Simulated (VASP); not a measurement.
# Cu (P6_3/mmc) in VASP: a series of runs

Aim: see how the results for Cu move with the level of theory and the settings. Levels: r2SCAN, PBE0. Tasks: single point.

All numbers are computed with VASP 6.6.1; they aren't measurements. Logs are shortened: lines on timing, memory, paths and dates and some standing lists are left out, and cuts for length are marked.

## (1) The cell of the first run

Symmetry: P6_3/mmc, No. 194, hexagonal system. The conventional cell has a = 2.584 Å, b = 2.584 Å, c = 4.193 Å, α = 90.00°, β = 90.00°, γ = 120.00°. Cu (site symmetry -6m2) has 12 Cu at 2.57 to 2.58 Å within 3.4 Å.

This isn't the form of Cu at room conditions, which is fcc.

## (2) Single point, r2SCAN

POSCAR reads:

```
Cu
1.0
    2.5837974578      0.0000000000      0.0000000000
   -1.2918987289      2.2376342367      0.0000000000
    0.0000000000      0.0000000000      4.1932301247
Cu
2
Direct
    0.6666666667      0.3333333333      0.7500000000
    0.3333333333      0.6666666667      0.2500000000
```

INCAR.step1 reads:

```
SYSTEM = Cu
PREC     = Accurate       ! precision mode
ENCUT    = 900            ! plane-wave cutoff, eV
ISMEAR   = -1             ! smearing method
SIGMA    = 0.05           ! smearing width, eV
LREAL    = .False.        ! projectors in reciprocal space
LASPH    = .True.         ! aspherical terms in the spheres
NELM     = 120            ! most SCF steps
NBANDS   = 26             ! bands
GGA      = PE             ! functional
ALGO     = Normal         ! electronic algorithm
EDIFF    = 1E-5           ! SCF threshold, eV
LWAVE    = .True.         ! write WAVECAR
LCHARG   = .False.        ! write CHGCAR
GGA_COMPAT= .False.
```

INCAR.step2 reads:

```
SYSTEM = Cu
PREC     = Accurate       ! precision mode
ENCUT    = 900            ! plane-wave cutoff, eV
EDIFF    = 1E-6           ! SCF threshold, eV
ISMEAR   = -1             ! smearing method
SIGMA    = 0.05           ! smearing width, eV
LREAL    = .False.        ! projectors in reciprocal space
LASPH    = .True.         ! aspherical terms in the spheres
NELM     = 120            ! most SCF steps
ALGO     = Normal         ! electronic algorithm
ISIF     = 2              ! what is computed and relaxed
LWAVE    = .False.        ! write WAVECAR
LCHARG   = .False.        ! write CHGCAR
METAGGA  = R2SCAN         ! meta-GGA
LMIXTAU  = .True.       
NBANDS   = 26             ! bands
ISTART   = 1            
GGA_COMPAT= .False.
```

KPOINTS reads:

```
regular mesh
0
Gamma
  12 12 7
  0 0 0
```

Potentials or basis: VASP PAW PBE potentials, release 64 (Cu_sv_GW).

On the command line:

```
> cat potpaw_PBE.64/Cu_sv_GW/POTCAR > POTCAR
> cp INCAR.step1 INCAR
> mpirun -np 1 vasp_std > vasp.out
> cp INCAR.step2 INCAR
> mpirun -np 1 vasp_std > vasp.out
```

OUTCAR:

```text
SYSTEM = Cu
   PREC = Accurate
   ENCUT = 900
   EDIFF = 1E-6
   ISMEAR = -1
   LREAL = .False.
   LASPH = .True.
   NELM = 120
   ISIF = 2
   METAGGA = R2SCAN
   ISTART = 1

 ion  position               nearest neighbor table
   1  0.667  0.333  0.750-   2 2.57   2 2.57   2 2.57   2 2.57   2 2.57   2 2.57
   2  0.333  0.667  0.250-   1 2.57   1 2.57   1 2.57   1 2.57   1 2.57   1 2.57

  LATTYP: Found a hexagonal cell.
 ALAT       =     2.5837974578
 C/A-ratio  =     1.6228942838

  Lattice vectors:

 A1 = (   2.5837974578,   0.0000000000,   0.0000000000)
 A2 = (  -1.2918987289,   2.2376342367,   0.0000000000)
 A3 = (   0.0000000000,   0.0000000000,   4.1932301247)

Analysis of symmetry for initial positions (statically):
=====================================================================
 Subroutine PRICEL returns:
 Original cell was already a primitive cell.

 Routine SETGRP: Setting up the symmetry group for a
 hexagonal supercell.

 Subroutine GETGRP returns: Found 24 space group operations
 (whereof 12 operations were pure point group operations)
 out of a pool of 24 trial point group operations.

The static configuration has the point symmetry D_3d.
 The point group associated with its full space group is D_6h.

Analysis of symmetry for dynamics (positions and initial velocities):
=====================================================================
 Subroutine PRICEL returns:
 Original cell was already a primitive cell.

 Routine SETGRP: Setting up the symmetry group for a
 hexagonal supercell.

 Subroutine GETGRP returns: Found 24 space group operations
 (whereof 12 operations were pure point group operations)
 out of a pool of 24 trial point group operations.

The dynamic configuration has the point symmetry D_3d.
 The point group associated with its full space group is D_6h.

 Subroutine INISYM returns: Found 24 space group operations
 (whereof 12 operations are pure point group operations),
 and found     1 'primitive' translations

----------------------------------------------------------------------------------------

                                     Primitive cell

  volume of cell :      24.2436

  direct lattice vectors                    reciprocal lattice vectors
     2.583797458  0.000000000  0.000000000     0.387027240  0.223450281  0.000000000
    -1.291898729  2.237634237  0.000000000     0.000000000  0.446900563  0.000000000
     0.000000000  0.000000000  4.193230125     0.000000000  0.000000000  0.238479637

  length of vectors
     2.583797458  2.583797458  4.193230125     0.446900563  0.446900563  0.238479637

  position of ions in fractional coordinates (direct lattice)
     0.666666667  0.333333333  0.750000000
     0.333333333  0.666666667  0.250000000

  ion indices of the primitive-cell ions
   primitive index   ion index
                 1           1
                 2           2

----------------------------------------------------------------------------------------

 KPOINTS: regular mesh

Automatic generation of k-mesh.
 Grid dimensions read from file:
 generate k-points for:   12   12    7

 Generating k-lattice:

  Cartesian coordinates                     Fractional coordinates (reciprocal lattice)
     0.032252270  0.018620857  0.000000000     0.083333333 -0.000000000  0.000000000
     0.000000000  0.037241714  0.000000000     0.000000000  0.083333333  0.000000000
     0.000000000  0.000000000  0.034068520     0.000000000  0.000000000  0.142857143

  Length of vectors
     0.037241714  0.037241714  0.034068520

  Shift w.r.t. Gamma in fractional coordinates (k-lattice)
     0.000000000  0.000000000  0.000000000

 Subroutine IBZKPT returns following result:
 ===========================================

 Found     76 irreducible k-points:

 Following reciprocal coordinates:
            Coordinates               Weight
  0.000000  0.000000  0.000000      1.000000
  0.083333  0.000000  0.000000      6.000000
  0.166667  0.000000  0.000000      6.000000
  0.250000 -0.000000  0.000000      6.000000
  0.333333  0.000000  0.000000      6.000000
  0.416667  0.000000  0.000000      6.000000
[... 16 lines left out ...]
  0.250000 -0.000000  0.142857     12.000000
  0.333333  0.000000  0.142857     12.000000
 [... further k-points ...]
   k-points           NKPTS =     76   k-points in BZ     NKDIM =     76   number of bands    NBANDS=     26
   number of dos      NEDOS =    301   number of ions     NIONS =      2
   total plane-waves  NPLWV =  32928
   dimension x,y,z NGX =    28 NGY =   28 NGZ =   42
   dimension x,y,z NGXF=    56 NGYF=   56 NGZF=   84
   ions per type =               2
   NGX,Y,Z   is equivalent  to a cutoff of  18.02, 18.02, 16.65 a.u.
   NGXF,Y,Z  is equivalent  to a cutoff of  36.03, 36.03, 33.30 a.u.
 SYSTEM =  Cu
   PREC   = accura    normal or accurate (medium, high low for compatibility)
   ISTART =      1    job   : 0-new  1-cont  2-samecut
   ICHARG =      0    charge: 1-file 2-atom 10-const
   ISPIN  =      1    spin polarized calculation?
   LNONCOLLINEAR =      F non collinear calculations
   LSORBIT =      F    spin-orbit coupling
   LASPH  =      T    aspherical Exc in radial PAW
   ENCUT  =  900.0 eV  66.15 Ry    8.13 a.u.   6.32  6.32 10.26*2*pi/ulx,y,z
   NELM   =    120;   NELMIN=  2; NELMDL=  0     # of ELM steps
   EDIFF  = 0.1E-05   stopping-criterion for ELM
   LREAL  =      F    real-space projection
   EDIFFG = 0.1E-04   stopping-criterion for IOM
   NSW    =      0    number of steps for IOM
   IBRION =     -1    ionic relax: 0-MD 1-quasi-New 2-CG
   NFREE  =      0    steps in history (QN), initial steepest desc. (CG)
   ISIF   =      2    stress and relaxation
   ISYM   =      2    0-nonsym 1-usesym 2-fastsym
   POTIM  = 0.5000    time-step for ionic-motion
   TEBEG  =    0.0;   TEEND  =   0.0 temperature during run
   PSTRESS=    0.0 pullay stress
   NELECT =      38.0000    total number of electrons
   NUPDOWN=      -1.0000    fix difference up-down
   EMIN   =  10.00;   EMAX   =-10.00  energy-range for DOS
   EFERMI =   0.00;   METHOD = LEGACY
   ISMEAR =    -1;   SIGMA  =   0.05  broadening in eV -4-tet -1-fermi 0-gaus
   EFERMI_NEDOS =   21; number of points for ismear=-14 and -15
   IALGO  =     38    algorithm
   IMIX   =      4    mixing-type and parameters
     AMIX     =   0.40;   BMIX     =  1.00
     AMIX_MAG =   1.60;   BMIX_MAG =  1.00
  volume/ion in A,a.u.               =      12.12        81.80
  Fermi-wavevector in a.u.,A,eV,Ry     =   1.901679  3.593653 49.203893  3.616384
  Thomas-Fermi vector in A             =   2.940509
   LORBIT       =      0    0 simple, 1 ext, 2 COOP (PROOUT), +10 PAW based schemes
   METAGGA = R2SCAN    functional components
   LHFCALC =     F    Hartree Fock is set to
   AEXX    =    0.0000 exact exchange contribution
   IVDW    =     0    specifies the selected vdW correction
   LEPSILON=     F    determine dielectric tensor
   LRPA    =     F    only Hartree local field effects (RPA)
 non-spin polarized calculation
  energy-cutoff  :      900.00
  volume of cell :       24.24
 maximum number of plane-waves:      1514
 NGX is ok and might be reduce to    28

 number of electron      37.9999990 magnetization

 Free energy of the ion-electron system (eV)
  ---------------------------------------------------
  ext. energy  EPLUGINS =         0.00000000
  ---------------------------------------------------
  free energy    TOTEN  =       -21.74275591 eV

  energy without entropy =      -21.73490943  energy(sigma->0) =      -21.73883267

 E-fermi :   7.0055     XC(G=0): -14.2687

 val. band max:        6.9947486005   @ k =   0.0833   0.0833   0.1429
 cond. band min:       7.0116756350   @ k =   0.2500   0.2500   0.2857
 fundamental gap:      0.0169270345
 Fermi energy:         7.0054776708

 k-point     1 :       0.0000    0.0000    0.0000
  band No.  band energies     occupation
      1    -109.3071      2.00000
      2    -109.2944      2.00000
      3     -65.1912      2.00000
      4     -65.1013      2.00000
      5     -65.1013      2.00000
      6     -65.0902      2.00000
[... 18 lines left out ...]
     25      30.9293      0.00000
     26      30.9333      0.00000

 k-point     2 :       0.0833    0.0000    0.0000
  band No.  band energies     occupation
      1    -109.3064      2.00000
      2    -109.2941      2.00000
      3     -65.1891      2.00000
      4     -65.1060      2.00000
      5     -65.1029      2.00000
      6     -65.0913      2.00000
[... 18 lines left out ...]
     25      32.1314      0.00000
     26      32.2034      0.00000

 k-point     3 :       0.1667    0.0000    0.0000
  band No.  band energies     occupation
      1    -109.3044      2.00000
      2    -109.2932      2.00000
      3     -65.1830      2.00000
      4     -65.1192      2.00000
      5     -65.1071      2.00000
      6     -65.1044      2.00000
[... 18 lines left out ...]
     25      29.2724      0.00000
     26      30.9098      0.00000

 k-point     4 :       0.2500   -0.0000    0.0000
  band No.  band energies     occupation
      1    -109.3015      2.00000
      2    -109.2920      2.00000
      3     -65.1739      2.00000
      4     -65.1374      2.00000
      5     -65.1229      2.00000
      6     -65.1128      2.00000
[... 18 lines left out ...]
     25      25.7574      0.00000
     26      27.9687      0.00000
[... 496 lines left out ...]
      1    -109.3038      2.00000
      2    -109.2937      2.00000
      3     -65.1792      2.00000
      4     -65.1180      2.00000
      5     -65.1086      2.00000
      6     -65.1062      2.00000
[... 18 lines left out ...]
     25      28.2327      0.00000
     26      30.1234      0.00000

 k-point    23 :       0.2500   -0.0000    0.1429
  band No.  band energies     occupation
      1    -109.3011      2.00000
      2    -109.2925      2.00000
      3     -65.1721      2.00000
      4     -65.1350      2.00000
      5     -65.1263      2.00000
      6     -65.1118      2.00000
[... 18 lines left out ...]
     25      26.7889      0.00000
     26      28.8677      0.00000

 k-point    24 :       0.3333    0.0000    0.1429
  band No.  band energies     occupation
      1    -109.2981      2.00000
      2    -109.2915      2.00000
      3     -65.1681      2.00000
      4     -65.1486      2.00000
      5     -65.1434      2.00000
      6     -65.1173      2.00000
[... 18 lines left out ...]
     25      24.8457      0.00000
     26      26.9912      0.00000

 [... further k-points ...]

------------------------ aborting loop because EDIFF is reached ----------------------------------------

  FORCE on cell =-STRESS in cart. coord.  units (eV):
  Direction    XX          YY          ZZ          XY          YZ          ZX
  --------------------------------------------------------------------------------------
  -------------------------------------------------------------------------------------
  Total       -1.2984024     -1.2984024     -1.3270900     -0.0000000     -0.0000000      0.0000000
  in kB      -85.8071810    -85.8071810    -87.7030527     -0.0000000     -0.0000000      0.0000000
  external PRESSURE =     -86.4391382 kB  Pullay stress =       0.0000000 kB

 VOLUME and BASIS-vectors are now :
 -----------------------------------------------------------------------------
  energy-cutoff  :      900.00
  volume of cell :       24.24
      direct lattice vectors                 reciprocal lattice vectors
     2.583797458  0.000000000  0.000000000     0.387027240  0.223450281  0.000000000
    -1.291898729  2.237634237  0.000000000     0.000000000  0.446900563  0.000000000
     0.000000000  0.000000000  4.193230125     0.000000000  0.000000000  0.238479637

 POSITION                                       TOTAL-FORCE (eV/Angst)
 -----------------------------------------------------------------------------------
      1.29190      0.74588      3.14492        -0.000000      0.000000      0.000000
     -0.00000      1.49176      1.04831         0.000000     -0.000000      0.000000
 -----------------------------------------------------------------------------------
    total drift:                               -0.000001      0.000000     -0.000000

  FREE ENERGIE OF THE ION-ELECTRON SYSTEM (eV)
  ---------------------------------------------------
  free  energy   TOTEN  =       -21.7427559061 eV

  energy  without entropy=      -21.7349094300  energy(sigma->0) =      -21.73883267
```

It took 4.3 min on 1 thread of Intel Xeon 6975P-C (Granite Rapids), shared host; peak memory 0.27 GiB.

Results:

| Item | Value |
| --- | --- |
| Free energy | -21.7428 eV |
| Pressure | -8.6 GPa |
| Band gap on the k mesh | zero (bands 19 and 20 overlap by 5.92 eV) |

Caveat: the cell stands under tension; the PAW data sets were made with another functional, which shifts forces and pressure a little.

## (3) Single point, PBE0

This run uses another cell than the first one, of 11.44 Å³/atom.

POSCAR reads:

```
Cu
1.0
    2.5340966698      0.0000000000      0.0000000000
   -1.2670483349      2.1945920917      0.0000000000
    0.0000000000      0.0000000000      4.1125710000
Cu
2
Direct
    0.6666666667      0.3333333333      0.7500000000
    0.3333333333      0.6666666667      0.2500000000
```

INCAR.step1 reads:

```
  PREC = Accurate
  ENCUT = 520
  EDIFF = 1E-5
  ISMEAR = -1
  SIGMA = 0.05
  LREAL = F
  LASPH = T
  NELM = 60
  ALGO = Normal
  ISIF = 2
  LWAVE = T
  LCHARG = F
  GGA = PE
  NBANDS = 18
```

INCAR.step2 reads:

```
  PREC = Accurate
  ENCUT = 520
  EDIFF = 1E-6
  ISMEAR = -1
  SIGMA = 0.05
  LREAL = F
  LASPH = T
  NELM = 60
  ALGO = Normal
  ISIF = 2
  LWAVE = F
  LCHARG = F
  GGA = PE
  LHFCALC = T
  AEXX = 0.25
  PRECFOCK = Normal
  ISTART = 1
  NBANDS = 18
```

KPOINTS reads:

```
Automatic mesh
0
Gamma
  8 8 4
```

Potentials or basis: VASP PAW PBE potentials, release 64 (Cu).

On the command line:

```
> cat potpaw_PBE.64/Cu/POTCAR > POTCAR
> cp INCAR.step1 INCAR
> mpirun -np 1 vasp_std > vasp.out
> cp INCAR.step2 INCAR
> mpirun -np 1 vasp_std > vasp.out
```

Wall time 1.8 h (1 thread of Oxide Virtual Turin-like, shared host); peak memory 0.13 GiB.

It converged, with:

- Free energy: -7.6439 eV
- Pressure: 7.6 GPa
- Band gap on the k mesh: zero (bands 11 and 12 overlap by 7.69 eV)

Stress tensor (GPa, compression positive):
```
9.82 0.00 0.00
0.00 9.82 0.00
0.00 0.00 3.30
```

Levels at points of the mesh, in eV from the Fermi level:
```
           k point  band 9  band 10  band 11  band 12  band 13  band 14
(0.00, 0.00, 0.00)   -4.14    -3.15    -3.15    -0.98     5.43    23.35
(0.50, 0.00, 0.00)   -3.05    -2.96     0.20     2.43     9.58    10.16
(0.00, 0.00, 0.50)   -3.48    -3.48    -3.48    -3.48    14.84    14.84
(0.50, 0.00, 0.50)   -2.99    -2.99     1.19     1.19     6.45     6.45
```

Caveat: the k points lie up to 0.38 Å⁻¹ apart, too coarse for converged energies and pressures of a metal; the PAW data sets were made with another functional, which shifts forces and pressure a little.

The gap in the log of VASP goes by the Fermi energy; the results here count the filled bands.